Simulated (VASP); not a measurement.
# TiAl3 (I4mm) in VASP: a series of runs

The runs below take TiAl3 through single point, with PBE.

Everything below comes from runs of VASP 6.6.1. Logs are shortened: lines on timing, memory, paths and dates and some standing lists are left out, and cuts for length are marked.

## (1) The cell of the first run

The structure is tetragonal, space group I4mm (No. 107). Conventional cell: a = 3.845 Å, b = 3.845 Å, c = 8.623 Å, α = 90.00°, β = 90.00°, γ = 90.00°. Within 3.6 Å of Ti (site symmetry 4mm) lie 12 Al at 2.73 to 2.89 Å. Al (site symmetry 4mm) has 4 Ti at 2.73 Å and 8 Al at 2.74 to 3.04 Å within 3.6 Å. Within 3.6 Å of Al (site symmetry 2mm) lie 8 Al at 2.72 to 3.04 Å and 4 Ti at 2.89 Å.

## (2) Single point, PBE (atom 2 (Al) moved -0.200 Å along Cartesian [0 0 1])

Contents of INCAR:

```
ALGO = Fast
EDIFF = 1E-7
ENCUT = 520
GGA = PE
ISIF = 2
ISMEAR = 0
LASPH = True
LCHARG = False
LREAL = False
LWAVE = False
NBANDS = 18
NELM = 80
PREC = Accurate
SIGMA = 0.15
```

Contents of KPOINTS:

```
k-points
0
Gamma
  18 18 18
```

Contents of POSCAR:

```
TiAl3
1.0
   -1.9226734292      1.9226734292      4.3114047966
    1.9226734292     -1.9226734292      4.3114047966
    1.9226734292      1.9226734292     -4.3114047966
Ti Al
1 3
Direct
    0.0000000000      0.0000000000      0.0000000000
    0.4768057038      0.4768057038      0.0000000000
    0.7500000000      0.2500000000      0.5000000000
    0.2500000000      0.7500000000      0.5000000000
```

Potentials or basis: VASP PAW PBE potentials, release 64 (Ti_sv, Al).

Command:

```console
$ cat potpaw_PBE.64/Ti_sv/POTCAR potpaw_PBE.64/Al/POTCAR > POTCAR
$ mpirun -np 1 vasp_std > vasp.out
```

OUTCAR:

```text
EDIFF = 1E-7
   ENCUT = 520
   GGA = PE
   ISIF = 2
   ISMEAR = 0
   LASPH = True
   LREAL = False
   NELM = 80
   PREC = Accurate

 ion  position               nearest neighbor table
   1  0.000  0.000  0.000-   2 2.73   2 2.73   2 2.73   2 2.73   4 2.89   3 2.89   4 2.89   4 2.89
                             3 2.89   3 2.89   4 2.89   3 2.89
   2  0.477  0.477  0.000-   1 2.73   1 2.73   1 2.73   1 2.73   4 2.74   3 2.74   4 2.74   3 2.74
                             3 3.04   4 3.04   3 3.04   4 3.04
   3  0.750  0.250  0.500-   4 2.72   4 2.72   4 2.72   4 2.72   2 2.74   2 2.74   1 2.89   1 2.89
                             1 2.89   1 2.89   2 3.04   2 3.04
   4  0.250  0.750  0.500-   3 2.72   3 2.72   3 2.72   3 2.72   2 2.74   2 2.74   1 2.89   1 2.89
                             1 2.89   1 2.89   2 3.04   2 3.04

  LATTYP: Found a body centered tetragonal cell.
 ALAT       =     3.8453468584
 C/A-ratio  =     2.2424009877

  Lattice vectors:

 A1 = (  -1.9226734292,   1.9226734292,   4.3114047966)
 A2 = (   1.9226734292,  -1.9226734292,   4.3114047966)
 A3 = (   1.9226734292,   1.9226734292,  -4.3114047966)

Analysis of symmetry for initial positions (statically):
=====================================================================
 Subroutine PRICEL returns:
 Original cell was already a primitive cell.

 Routine SETGRP: Setting up the symmetry group for a
 body centered tetragonal supercell.

 Subroutine GETGRP returns: Found  8 space group operations
 (whereof  8 operations were pure point group operations)
 out of a pool of 16 trial point group operations.

The static configuration has the point symmetry C_4v.

Analysis of symmetry for dynamics (positions and initial velocities):
=====================================================================
 Subroutine PRICEL returns:
 Original cell was already a primitive cell.

 Routine SETGRP: Setting up the symmetry group for a
 body centered tetragonal supercell.

 Subroutine GETGRP returns: Found  8 space group operations
 (whereof  8 operations were pure point group operations)
 out of a pool of 16 trial point group operations.

The dynamic configuration has the point symmetry C_4v.

 Subroutine INISYM returns: Found  8 space group operations
 (whereof  8 operations are pure point group operations),
 and found     1 'primitive' translations

----------------------------------------------------------------------------------------

                                     Primitive cell

  volume of cell :      63.7514

  direct lattice vectors                    reciprocal lattice vectors
    -1.922673429  1.922673429  4.311404797     0.000000000  0.260054564  0.115971481
     1.922673429 -1.922673429  4.311404797     0.260054564  0.000000000  0.115971481
     1.922673429  1.922673429 -4.311404797     0.260054564  0.260054564  0.000000000

  length of vectors
     5.097210762  5.097210762  5.097210762     0.284741568  0.284741568  0.367772691

  position of ions in fractional coordinates (direct lattice)
     0.000000000  0.000000000  0.000000000
     0.476805704  0.476805704  0.000000000
     0.750000000  0.250000000  0.500000000
     0.250000000  0.750000000  0.500000000

  ion indices of the primitive-cell ions
   primitive index   ion index
                 1           1
                 2           2
                 3           3
                 4           4

----------------------------------------------------------------------------------------

 KPOINTS: k-points

Automatic generation of k-mesh.
 Grid dimensions read from file:
 generate k-points for:   18   18   18

 Generating k-lattice:

  Cartesian coordinates                     Fractional coordinates (reciprocal lattice)
     0.000000000  0.014447476  0.006442860     0.055555556  0.000000000 -0.000000000
     0.014447476  0.000000000  0.006442860     0.000000000  0.055555556 -0.000000000
     0.014447476  0.014447476  0.000000000     0.000000000  0.000000000  0.055555556

  Length of vectors
     0.015818976  0.015818976  0.020431816

  Shift w.r.t. Gamma in fractional coordinates (k-lattice)
     0.000000000  0.000000000  0.000000000

 Subroutine IBZKPT returns following result:
 ===========================================

 Found    480 irreducible k-points:

 Following reciprocal coordinates:
            Coordinates               Weight
  0.000000  0.000000  0.000000      1.000000
  0.055556  0.000000 -0.000000      8.000000
  0.111111  0.000000 -0.000000      8.000000
  0.166667  0.000000  0.000000      8.000000
  0.222222  0.000000 -0.000000      8.000000
  0.277778 -0.000000  0.000000      8.000000
[... 16 lines left out ...]
 -0.277778  0.055556 -0.000000     16.000000
 -0.222222  0.055556  0.000000     16.000000
 [... further k-points ...]
   k-points           NKPTS =    480   k-points in BZ     NKDIM =    480   number of bands    NBANDS=     18
   number of dos      NEDOS =    301   number of ions     NIONS =      4
   total plane-waves  NPLWV =  64000
   dimension x,y,z NGX =    40 NGY =   40 NGZ =   40
   dimension x,y,z NGXF=    80 NGYF=   80 NGZF=   80
   ions per type =               1   3
   NGX,Y,Z   is equivalent  to a cutoff of  13.05, 13.05, 13.05 a.u.
   NGXF,Y,Z  is equivalent  to a cutoff of  26.09, 26.09, 26.09 a.u.
 SYSTEM =  unknown system
   PREC   = accura    normal or accurate (medium, high low for compatibility)
   ISTART =      0    job   : 0-new  1-cont  2-samecut
   ICHARG =      2    charge: 1-file 2-atom 10-const
   ISPIN  =      1    spin polarized calculation?
   LNONCOLLINEAR =      F non collinear calculations
   LSORBIT =      F    spin-orbit coupling
   LASPH  =      T    aspherical Exc in radial PAW
   ENCUT  =  520.0 eV  38.22 Ry    6.18 a.u.   9.48  9.48  9.48*2*pi/ulx,y,z
   NELM   =     80;   NELMIN=  2; NELMDL= -5     # of ELM steps
   EDIFF  = 0.1E-06   stopping-criterion for ELM
   LREAL  =      F    real-space projection
   EDIFFG = 0.1E-05   stopping-criterion for IOM
   NSW    =      0    number of steps for IOM
   IBRION =     -1    ionic relax: 0-MD 1-quasi-New 2-CG
   NFREE  =      0    steps in history (QN), initial steepest desc. (CG)
   ISIF   =      2    stress and relaxation
   ISYM   =      2    0-nonsym 1-usesym 2-fastsym
   POTIM  = 0.5000    time-step for ionic-motion
   TEBEG  =    0.0;   TEEND  =   0.0 temperature during run
   PSTRESS=    0.0 pullay stress
   NELECT =      21.0000    total number of electrons
   NUPDOWN=      -1.0000    fix difference up-down
   EMIN   =  10.00;   EMAX   =-10.00  energy-range for DOS
   EFERMI =   0.00;   METHOD = LEGACY
   ISMEAR =     0;   SIGMA  =   0.15  broadening in eV -4-tet -1-fermi 0-gaus
   EFERMI_NEDOS =   21; number of points for ismear=-14 and -15
   IALGO  =     68    algorithm
   IMIX   =      4    mixing-type and parameters
     AMIX     =   0.40;   BMIX     =  1.00
     AMIX_MAG =   1.60;   BMIX_MAG =  1.00
  volume/ion in A,a.u.               =      15.94       107.55
  Fermi-wavevector in a.u.,A,eV,Ry     =   1.130623  2.136568 17.392455  1.278309
  Thomas-Fermi vector in A             =   2.267320
   LORBIT       =      0    0 simple, 1 ext, 2 COOP (PROOUT), +10 PAW based schemes
   GGA     = PE    functional components
   LHFCALC =     F    Hartree Fock is set to
   AEXX    =    0.0000 exact exchange contribution
   IVDW    =     0    specifies the selected vdW correction
   LEPSILON=     F    determine dielectric tensor
   LRPA    =     F    only Hartree local field effects (RPA)
 non-spin polarized calculation
 RMM-DIIS sequential band-by-band and
 Gauss-broadening in eV      SIGMA  =   0.15
  energy-cutoff  :      520.00
  volume of cell :       63.75
 maximum number of plane-waves:      1752
 NGX is ok and might be reduce to    40

 number of electron      21.0000000 magnetization

 Free energy of the ion-electron system (eV)
  ---------------------------------------------------
  ext. energy  EPLUGINS =         0.00000000
  ---------------------------------------------------
  free energy    TOTEN  =       -20.58956221 eV

  energy without entropy =      -20.56961366  energy(sigma->0) =      -20.57958794

 E-fermi :   8.1694     XC(G=0): -10.7133

 val. band max:        8.1686323910   @ k =  -0.2778  -0.3889   0.2222
 cond. band min:       8.1708205339   @ k =  -0.2778  -0.2778   0.1111
 fundamental gap:      0.0021881429
 Fermi energy:         8.1694324560

 k-point     1 :       0.0000    0.0000    0.0000
  band No.  band energies     occupation
      1     -48.3472      2.00000
      2     -24.6570      2.00000
      3     -24.6570      2.00000
      4     -24.5826      2.00000
      5      -1.8934      2.00000
      6       5.3135      2.00000
[... 10 lines left out ...]
     17      11.8809      0.00000
     18      11.8827      0.00000

 k-point     2 :       0.0556    0.0000   -0.0000
  band No.  band energies     occupation
      1     -48.3472      2.00000
      2     -24.6578      2.00000
      3     -24.6570      2.00000
      4     -24.5825      2.00000
      5      -1.8555      2.00000
      6       5.1034      2.00000
[... 10 lines left out ...]
     17      11.8941      0.00000
     18      12.1228      0.00000

 k-point     3 :       0.1111    0.0000   -0.0000
  band No.  band energies     occupation
      1     -48.3471      2.00000
      2     -24.6600      2.00000
      3     -24.6568      2.00000
      4     -24.5824      2.00000
      5      -1.7420      2.00000
      6       4.8129      2.00000
[... 10 lines left out ...]
     17      11.9442      0.00000
     18      12.6805      0.00000

 k-point     4 :       0.1667    0.0000    0.0000
  band No.  band energies     occupation
      1     -48.3469      2.00000
      2     -24.6634      2.00000
      3     -24.6566      2.00000
      4     -24.5823      2.00000
      5      -1.5542      2.00000
      6       4.5089      2.00000
[... 375 lines left out ...]
      4     -24.5815      2.00000
      5      -0.5993      2.00000
      6       3.1148      2.00000
[... 10 lines left out ...]
     17      12.8656      0.00000
     18      13.1669      0.00000

 k-point    23 :      -0.2778    0.0556   -0.0000
  band No.  band energies     occupation
      1     -48.3465      2.00000
      2     -24.6719      2.00000
      3     -24.6567      2.00000
      4     -24.5817      2.00000
      5      -0.9853      2.00000
      6       3.7647      2.00000
[... 10 lines left out ...]
     17      12.4082      0.00000
     18      13.2216      0.00000

 k-point    24 :      -0.2222    0.0556    0.0000
  band No.  band energies     occupation
      1     -48.3467      2.00000
      2     -24.6675      2.00000
      3     -24.6570      2.00000
      4     -24.5819      2.00000
      5      -1.3044      2.00000
      6       4.3461      2.00000
[... 10 lines left out ...]
     17      12.3305      0.00000
     18      13.5027      0.00000

 [... further k-points ...]

------------------------ aborting loop because EDIFF is reached ----------------------------------------

  FORCE on cell =-STRESS in cart. coord.  units (eV):
  Direction    XX          YY          ZZ          XY          YZ          ZX
  --------------------------------------------------------------------------------------
  -------------------------------------------------------------------------------------
  Total        0.2211067      0.2211067      0.2417922      0.0000000      0.0000000      0.0000000
  in kB        5.5567731      5.5567731      6.0766343      0.0000000      0.0000000      0.0000000
  external PRESSURE =       5.7300602 kB  Pullay stress =       0.0000000 kB

 VOLUME and BASIS-vectors are now :
 -----------------------------------------------------------------------------
  energy-cutoff  :      520.00
  volume of cell :       63.75
      direct lattice vectors                 reciprocal lattice vectors
    -1.922673429  1.922673429  4.311404797     0.000000000  0.260054564  0.115971481
     1.922673429 -1.922673429  4.311404797     0.260054564  0.000000000  0.115971481
     1.922673429  1.922673429 -4.311404797     0.260054564  0.260054564  0.000000000

 POSITION                                       TOTAL-FORCE (eV/Angst)
 -----------------------------------------------------------------------------------
      0.00000      0.00000      0.00000        -0.000000     -0.000000      0.047520
      0.00000      0.00000      4.11140         0.000000      0.000000      0.805527
     -0.00000      1.92267      2.15570        -0.000000     -0.000000     -0.426523
      1.92267     -0.00000      2.15570        -0.000000     -0.000000     -0.426523
 -----------------------------------------------------------------------------------
    total drift:                               -0.000000     -0.000000      0.001054

  FREE ENERGIE OF THE ION-ELECTRON SYSTEM (eV)
  ---------------------------------------------------
  free  energy   TOTEN  =       -20.5895622138 eV

  energy  without entropy=      -20.5696136605  energy(sigma->0) =      -20.57958794
```

Run time: 26 min. Hardware: 1 thread of Intel Xeon 6975P-C (Granite Rapids), shared host; peak memory 0.66 GiB.

Results:

```
Free energy            : -20.5896 eV
Pressure               : 0.6 GPa
Largest force          : 0.806 eV/Å
Band gap on the k mesh : zero (an odd number of electrons rules out a gap without spin polarisation)
```

Forces in eV/Å, atoms in the order of the input:
```
Ti   0.000  0.000  0.048
Al   0.000  0.000  0.806
Al   0.000  0.000 -0.427
Al   0.000  0.000 -0.427
```

Caveat: the cell differs from its parent crystal (atom 2 (Al) moved -0.200 Å along Cartesian [0 0 1]).

(Part 1 of 2 ends here.)
